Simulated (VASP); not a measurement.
# Rb (C2/m) in VASP: electric field gradients with r2SCAN

Aim: the electric field gradients of Rb with r2SCAN.

All numbers are computed with VASP 6.6.1; they aren't measurements. Logs are shortened: lines on timing, memory, paths and dates and some standing lists are left out, and cuts for length are marked.

**1. The cell of the first run**

The structure is monoclinic, space group C2/m (No. 12). Conventional cell: a = 5.463 Å, b = 8.231 Å, c = 4.948 Å, α = 90.00°, β = 121.06°, γ = 90.00°.

**2. Electric field gradients, r2SCAN (equal xy, yz and zx shear strains of +3 %)**

POSCAR reads:

```
Rb
1.0
   -2.8692315056      2.9511568615      2.7308451955
    2.9511568615     -2.8692315056      2.7308451955
    2.9578668615      2.9578668615     -2.6422098397
Rb
1
Direct
    0.0000000000      0.0000000000      0.0000000000
```

INCAR.step1 reads:

```
SYSTEM = Rb
PREC = Accurate ; ENCUT = 520
ISMEAR = -1 ; SIGMA = 0.08
LREAL = .False. ; LASPH = .True.
NELM = 100 ; NBANDS = 10
GGA = PE ; ALGO = Normal
EDIFF = 1E-4 ; LWAVE = .True.
LCHARG = .False.
```

INCAR.step2 reads:

```
SYSTEM = Rb
PREC = Accurate ; ENCUT = 520
EDIFF = 1E-8 ; ISMEAR = -1
SIGMA = 0.08 ; LREAL = .False.
LASPH = .True. ; NELM = 100
ALGO = Normal ; ISIF = 2
LWAVE = .False. ; LCHARG = .False.
METAGGA = R2SCAN ; LMIXTAU = .True.
LEFG = .True. ; NBANDS = 10
ISTART = 1
```

KPOINTS reads:

```
regular mesh
0
Gamma
  10 10 10
  0 0 0
```

Potentials or basis: VASP PAW PBE potentials, release 64 (Rb_sv).

The run is started by

```console
cat potpaw_PBE.64/Rb_sv/POTCAR > POTCAR
cp INCAR.step1 INCAR
mpirun -np 1 vasp_std > vasp.out
cp INCAR.step2 INCAR
mpirun -np 1 vasp_std > vasp.out
```

OUTCAR:

```text
SYSTEM = Rb
   PREC = Accurate
   ENCUT = 520
   EDIFF = 1E-8
   ISMEAR = -1
   LREAL = .False.
   LASPH = .True.
   NELM = 100
   ISIF = 2
   METAGGA = R2SCAN
   ISTART = 1

 ion  position               nearest neighbor table
   1  0.000  0.000  0.000-

  LATTYP: Found a base centered monoclinic cell.
 ALAT       =     5.4629191331
 B/A-ratio  =     1.5067534346
 C/A-ratio  =     0.9056785153
 COS(beta)  =    -0.5159823907

  Lattice vectors:

 A1 = (  -2.8692315056,   2.9511568615,   2.7308451955)
 A2 = (   2.9511568615,  -2.8692315056,   2.7308451955)
 A3 = (   2.9578668615,   2.9578668615,  -2.6422098397)

Analysis of symmetry for initial positions (statically):
=====================================================================
 Subroutine PRICEL returns:
 Original cell was already a primitive cell.

 Routine SETGRP: Setting up the symmetry group for a
 base centered monoclinic supercell.

 Subroutine GETGRP returns: Found  4 space group operations
 (whereof  4 operations were pure point group operations)
 out of a pool of  4 trial point group operations.

The static configuration has the point symmetry C_2h.

Analysis of symmetry for dynamics (positions and initial velocities):
=====================================================================
 Subroutine PRICEL returns:
 Original cell was already a primitive cell.

 Routine SETGRP: Setting up the symmetry group for a
 base centered monoclinic supercell.

 Subroutine GETGRP returns: Found  4 space group operations
 (whereof  4 operations were pure point group operations)
 out of a pool of  4 trial point group operations.

The dynamic configuration has the point symmetry C_2h.

 Subroutine INISYM returns: Found  4 space group operations
 (whereof  4 operations are pure point group operations),
 and found     1 'primitive' translations

----------------------------------------------------------------------------------------

                                     Primitive cell

  volume of cell :      95.2880

  direct lattice vectors                    reciprocal lattice vectors
    -2.869231506  2.951156861  2.730845196    -0.005209100  0.166600741  0.180672624
     2.951156861 -2.869231506  2.730845196     0.166600741 -0.005209100  0.180672624
     2.957866861  2.957866861 -2.642209840     0.166805671  0.166805671 -0.005004170

  length of vectors
     4.939567971  4.939567971  4.947648490     0.245816066  0.245816066  0.235951913

  position of ions in fractional coordinates (direct lattice)
     0.000000000  0.000000000  0.000000000

  ion indices of the primitive-cell ions
   primitive index   ion index
                 1           1

----------------------------------------------------------------------------------------

 KPOINTS: regular mesh

Automatic generation of k-mesh.
 Grid dimensions read from file:
 generate k-points for:   10   10   10

 Generating k-lattice:

  Cartesian coordinates                     Fractional coordinates (reciprocal lattice)
    -0.000520910  0.016660074  0.018067262     0.100000000 -0.000000000  0.000000000
     0.016660074 -0.000520910  0.018067262    -0.000000000  0.100000000  0.000000000
     0.016680567  0.016680567 -0.000500417    -0.000000000 -0.000000000  0.100000000

  Length of vectors
     0.024581607  0.024581607  0.023595191

  Shift w.r.t. Gamma in fractional coordinates (k-lattice)
     0.000000000  0.000000000  0.000000000

 Subroutine IBZKPT returns following result:
 ===========================================

 Found    282 irreducible k-points:

 Following reciprocal coordinates:
            Coordinates               Weight
  0.000000  0.000000  0.000000      1.000000
  0.100000 -0.000000 -0.000000      4.000000
  0.200000 -0.000000 -0.000000      4.000000
  0.300000 -0.000000 -0.000000      4.000000
  0.400000 -0.000000  0.000000      4.000000
  0.500000 -0.000000  0.000000      2.000000
[... 16 lines left out ...]
  0.300000  0.300000 -0.000000      2.000000
  0.400000  0.300000  0.000000      4.000000
 [... further k-points ...]
   k-points           NKPTS =    282   k-points in BZ     NKDIM =    282   number of bands    NBANDS=     10
   number of dos      NEDOS =    301   number of ions     NIONS =      1
   total plane-waves  NPLWV =  64000
   dimension x,y,z NGX =    40 NGY =   40 NGZ =   40
   dimension x,y,z NGXF=    80 NGYF=   80 NGZF=   80
   ions per type =               1
   NGX,Y,Z   is equivalent  to a cutoff of  13.46, 13.46, 13.44 a.u.
   NGXF,Y,Z  is equivalent  to a cutoff of  26.92, 26.92, 26.88 a.u.
 SYSTEM =  Rb
   PREC   = accura    normal or accurate (medium, high low for compatibility)
   ISTART =      1    job   : 0-new  1-cont  2-samecut
   ICHARG =      0    charge: 1-file 2-atom 10-const
   ISPIN  =      1    spin polarized calculation?
   LNONCOLLINEAR =      F non collinear calculations
   LSORBIT =      F    spin-orbit coupling
   LASPH  =      T    aspherical Exc in radial PAW
   ENCUT  =  520.0 eV  38.22 Ry    6.18 a.u.   9.18  9.18  9.20*2*pi/ulx,y,z
   NELM   =    100;   NELMIN=  2; NELMDL=  0     # of ELM steps
   EDIFF  = 0.1E-07   stopping-criterion for ELM
   LREAL  =      F    real-space projection
   EDIFFG = 0.1E-06   stopping-criterion for IOM
   NSW    =      0    number of steps for IOM
   IBRION =     -1    ionic relax: 0-MD 1-quasi-New 2-CG
   NFREE  =      0    steps in history (QN), initial steepest desc. (CG)
   ISIF   =      2    stress and relaxation
   ISYM   =      2    0-nonsym 1-usesym 2-fastsym
   POTIM  = 0.5000    time-step for ionic-motion
   TEBEG  =    0.0;   TEEND  =   0.0 temperature during run
   PSTRESS=    0.0 pullay stress
   NELECT =       9.0000    total number of electrons
   NUPDOWN=      -1.0000    fix difference up-down
   EMIN   =  10.00;   EMAX   =-10.00  energy-range for DOS
   EFERMI =   0.00;   METHOD = LEGACY
   ISMEAR =    -1;   SIGMA  =   0.08  broadening in eV -4-tet -1-fermi 0-gaus
   EFERMI_NEDOS =   21; number of points for ismear=-14 and -15
   IALGO  =     38    algorithm
   IMIX   =      4    mixing-type and parameters
     AMIX     =   0.40;   BMIX     =  1.00
     AMIX_MAG =   1.60;   BMIX_MAG =  1.00
  volume/ion in A,a.u.               =      95.29       643.04
  Fermi-wavevector in a.u.,A,eV,Ry     =   0.745549  1.408884  7.562710  0.555843
  Thomas-Fermi vector in A             =   1.841162
   LORBIT       =      0    0 simple, 1 ext, 2 COOP (PROOUT), +10 PAW based schemes
   METAGGA = R2SCAN    functional components
   LHFCALC =     F    Hartree Fock is set to
   AEXX    =    0.0000 exact exchange contribution
   IVDW    =     0    specifies the selected vdW correction
   LEPSILON=     F    determine dielectric tensor
   LRPA    =     F    only Hartree local field effects (RPA)
 non-spin polarized calculation
  energy-cutoff  :      520.00
  volume of cell :       95.29
 maximum number of plane-waves:      2583
 NGX is ok and might be reduce to    40

 number of electron       9.0000000 magnetization

 Free energy of the ion-electron system (eV)
  ---------------------------------------------------
  ext. energy  EPLUGINS =         0.00000000
  ---------------------------------------------------
  free energy    TOTEN  =       -13.92479372 eV

  energy without entropy =      -13.90580800  energy(sigma->0) =      -13.91530086

 E-fermi :  -0.0293     XC(G=0):  -5.6090

 val. band max:       -0.0349021478   @ k =   0.1000  -0.0000   0.4000
 cond. band min:      -0.0222747152   @ k =   0.3000   0.2000  -0.0000
 fundamental gap:      0.0126274325
 Fermi energy:        -0.0292511511

 k-point     1 :       0.0000    0.0000    0.0000
  band No.  band energies     occupation
      1     -30.1383      2.00000
      2     -13.6315      2.00000
      3     -13.6311      2.00000
      4     -13.6310      2.00000
      5      -2.0629      2.00000
      6       3.7240      0.00000
      7       4.1132      0.00000
      8       4.2763      0.00000
      9       4.7309      0.00000
     10       5.3084      0.00000

 k-point     2 :       0.1000   -0.0000   -0.0000
  band No.  band energies     occupation
      1     -30.1380      2.00000
      2     -13.6391      2.00000
      3     -13.6334      2.00000
      4     -13.6317      2.00000
      5      -1.9426      2.00000
      6       3.6308      0.00000
      7       3.8385      0.00000
      8       4.2345      0.00000
      9       4.7164      0.00000
     10       5.1207      0.00000
[... 274 lines left out ...]
 k-point    24 :       0.4000    0.3000    0.0000
  band No.  band energies     occupation
      1     -30.1343      2.00000
      2     -13.7003      2.00000
      3     -13.6772      2.00000
      4     -13.6389      2.00000
      5       0.6396      0.00047
      6       1.2411      0.00000
      7       1.6722      0.00000
      8       4.4173      0.00000
      9       5.0032      0.00000
     10       5.4402      0.00000

 [... further k-points ...]

------------------------ aborting loop because EDIFF is reached ----------------------------------------

  FORCE on cell =-STRESS in cart. coord.  units (eV):
  Direction    XX          YY          ZZ          XY          YZ          ZX
  --------------------------------------------------------------------------------------
  -------------------------------------------------------------------------------------
  Total       -0.0121658     -0.0121658      0.0220528     -0.0358078     -0.0263220     -0.0263220
  in kB       -0.2045570     -0.2045570      0.3707966     -0.6020742     -0.4425800     -0.4425800
  external PRESSURE =      -0.0127725 kB  Pullay stress =       0.0000000 kB

 VOLUME and BASIS-vectors are now :
 -----------------------------------------------------------------------------
  energy-cutoff  :      520.00
  volume of cell :       95.29
      direct lattice vectors                 reciprocal lattice vectors
    -2.869231506  2.951156861  2.730845196    -0.005209100  0.166600741  0.180672624
     2.951156861 -2.869231506  2.730845196     0.166600741 -0.005209100  0.180672624
     2.957866861  2.957866861 -2.642209840     0.166805671  0.166805671 -0.005004170

 POSITION                                       TOTAL-FORCE (eV/Angst)
 -----------------------------------------------------------------------------------
      0.00000      0.00000      0.00000         0.000000      0.000000     -0.000000
 -----------------------------------------------------------------------------------
    total drift:                                0.000000      0.000000     -0.000000

  FREE ENERGIE OF THE ION-ELECTRON SYSTEM (eV)
  ---------------------------------------------------
  free  energy   TOTEN  =       -13.9247937248 eV

  energy  without entropy=      -13.9058080012  energy(sigma->0) =      -13.91530086

 Electric field gradients (V/A^2)
---------------------------------------------------------------------
 ion       V_xx      V_yy      V_zz      V_xy      V_xz      V_yz
---------------------------------------------------------------------
   1      -0.247    -0.247     0.493    -1.244    -1.016    -1.016
---------------------------------------------------------------------

 Electric field gradients after diagonalization (V/A^2)
 (convention: |V_zz| > |V_xx| > |V_yy|)
----------------------------------------------------------------------
 ion       V_xx      V_yy      V_zz     asymmetry (V_yy - V_xx)/ V_zz
----------------------------------------------------------------------
   1       1.247     0.997    -2.244       0.111
----------------------------------------------------------------------

           NMR quadrupolar parameters

 Cq : quadrupolar parameter    Cq=e*Q*V_zz/h
 eta: asymmetry parameters     (V_yy - V_xx)/ V_zz
 Q  : nuclear electric quadrupole moment in mb (millibarn)
----------------------------------------------------------------------
 ion       Cq(MHz)       eta       Q (mb)
----------------------------------------------------------------------
   1      -0.005       0.111       1.000
----------------------------------------------------------------------
```

Wall time 18 min (1 thread of Intel Xeon Platinum 8488C (Sapphire Rapids), shared host); peak memory 0.43 GiB.

Results:

- Free energy: -13.9248 eV
- Pressure: 0.0 GPa
- Band gap on the k mesh: zero (an odd number of electrons rules out a gap without spin polarisation)
- Largest electric field gradient by atom: Rb -2.2 V/Å²

Levels at points of the mesh, in eV from the Fermi level:
| k point | band 2 | band 3 | band 4 | band 5 | band 6 | band 7 |
| --- | --- | --- | --- | --- | --- | --- |
| (0.00, 0.00, 0.00) | -13.60 | -13.60 | -13.60 | -2.03 | 3.75 | 4.14 |
| (0.50, 0.00, 0.00) | -13.68 | -13.63 | -13.61 | 0.36 | 0.68 | 2.74 |
| (0.50, 0.50, 0.00) | -13.69 | -13.63 | -13.60 | 0.32 | 0.63 | 3.16 |
| (0.00, 0.00, 0.50) | -13.68 | -13.62 | -13.60 | 0.22 | 0.49 | 3.19 |
| (0.50, 0.00, 0.50) | -13.69 | -13.63 | -13.60 | 0.46 | 0.84 | 2.69 |
| (0.50, 0.50, 0.50) | -13.67 | -13.66 | -13.65 | 1.23 | 1.46 | 3.12 |

Electric field gradients, principal values (V/Å²):
```tsv
atom	least	middle	greatest (by size)
1 Rb	0.997	1.247	-2.244
```

Caveat: the cell differs from its parent crystal (equal xy, yz and zx shear strains of +3 %); without QUAD_EFG the Cq values of the log hold for a quadrupole moment of 1 mb, not for the nuclei; the PAW data sets were made with another functional, which shifts forces and pressure a little.
